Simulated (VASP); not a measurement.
**BN: single point with r2SCAN**

The system is BN.

```
B N
1.0
     0.00000    1.79299    1.79299
     1.79299    0.00000    1.79299
     1.79299    1.79299    0.00000
B N
1 1
Cartesian
  0.0000 0.0000 0.0000
  2.6895 2.6895 2.6895
```

| Item | Value |
| --- | --- |
| Program | VASP 6.6.1 |
| Task | single point |
| Functional | r2SCAN |
| Potentials or basis | VASP PAW PBE potentials, release 64 (B, N) |
| Cutoff | 660 eV |
| k mesh | 12 × 12 × 12 |
| Occupations | gaussian, width 0.05 eV |
| Spin | no spin polarisation |

- Pressure: 9.3 GPa
- Band gap on the k mesh: 5.01 eV (least direct gap 9.64 eV)

Levels at points of the mesh, in eV from the valence-band top:
```csv
k point,band 1,band 2,band 3,band 4,band 5,band 6,band 7,band 8
"(0.00, 0.00, 0.00)",-21.57,0.00,0.00,0.00,9.65,9.65,9.65,11.48
"(0.50, 0.00, 0.00)",-17.16,-11.31,-2.06,-2.06,11.12,11.60,11.60,16.67
"(0.50, 0.50, 0.00)",-15.71,-9.48,-5.22,-5.22,5.01,9.96,19.65,19.65
```

Wall time 38 s on 1 thread of Intel Xeon 8481C, on a shared host, peak memory 0.14 GiB.

Caveat: the cell stands under pressure; the PAW data sets were made with another functional, which shifts forces and pressure a little. r2SCAN opens gaps a little over a GGA but as a rule still falls short of measured ones.
